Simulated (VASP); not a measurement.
Set up this calculation in VASP 6.6.1, as the native input.

```
Task                   : single point
Functional             : r2SCAN
Potentials or basis    : VASP PAW PBE potentials, release 64 (Ru_pv, Cl, I)
Cutoff                 : 520 eV
k mesh                 : 12 × 12 × 1
Occupations            : gaussian, width 0.01 eV
Spin                   : no spin polarisation
Dipole correction      : yes
Further INCAR settings : ALGO = Normal; EDIFF = 1e-07; NBANDS = 21
```

RuICl, a slab with vacuum:

```xyz
3
Lattice="3.6963 0.0000 0.0000 -1.8481 3.2010 0.0000 0.0000 0.0000 30.7023" Properties=species:S:1:pos:R:3 pbc="T T T"
Ru    0.0000    2.1340    8.8634
Cl    1.8481    1.0670   10.6236
I     1.8481    1.0670    7.5130
```

These files were run (other wordings do the same):

POSCAR

```
RuICl
1.0
    3.6962511965      0.0000000000      0.0000000000
   -1.8481255983      3.2010474349      0.0000000000
    0.0000000000      0.0000000000     30.7022789632
Ru Cl I
1 1 1
Direct
    0.3333333333      0.6666666667      0.2886886245
    0.6666666667      0.3333333333      0.3460196962
    0.6666666667      0.3333333333      0.2447052249
```

INCAR.step1

```
SYSTEM = RuICl
  ALGO = Normal
  DIPOL = 0.5 0.5 0.293
  EDIFF = 1E-4
  ENCUT = 520
  GGA = PE
  IDIPOL = 3
  ISMEAR = 0
  LASPH = .TRUE.
  LCHARG = .FALSE.
  LDIPOL = .TRUE.
  LREAL = .FALSE.
  LWAVE = .TRUE.
  NBANDS = 21
  NELM = 60
  PREC = Accurate
  SIGMA = 0.01
```

INCAR.step2

```
SYSTEM = RuICl
  ALGO = Normal
  DIPOL = 0.5 0.5 0.293
  EDIFF = 1E-7
  ENCUT = 520
  IDIPOL = 3
  ISIF = 2
  ISMEAR = 0
  ISTART = 1
  LASPH = .TRUE.
  LCHARG = .FALSE.
  LDIPOL = .TRUE.
  LMIXTAU = .TRUE.
  LREAL = .FALSE.
  LWAVE = .FALSE.
  METAGGA = R2SCAN
  NBANDS = 21
  NELM = 60
  PREC = Accurate
  SIGMA = 0.01
```

KPOINTS

```
k-points
0
G
  12 12 1
  0 0 0
```

Potentials or basis: VASP PAW PBE potentials, release 64 (Ru_pv, Cl, I).

Run with:

```console
$ cat potpaw_PBE.64/Ru_pv/POTCAR potpaw_PBE.64/Cl/POTCAR potpaw_PBE.64/I/POTCAR > POTCAR
$ cp INCAR.step1 INCAR
$ mpirun -np 1 vasp_std > vasp.out
$ cp INCAR.step2 INCAR
$ mpirun -np 1 vasp_std > vasp.out
```

Results of the run:

* Largest force: 0.034 eV/Å
* Band gap on the k mesh: 0.86 eV (least direct gap 0.99 eV)

Caveat: the PAW data sets were made with another functional, which shifts forces and pressure a little; spin-orbit coupling is left out, which moves the levels of the heavy elements.

Wall time 10 min on 1 thread of Intel(R) Xeon(R) 6975P-C (Granite Rapids), on a shared host, peak memory 0.57 GiB.
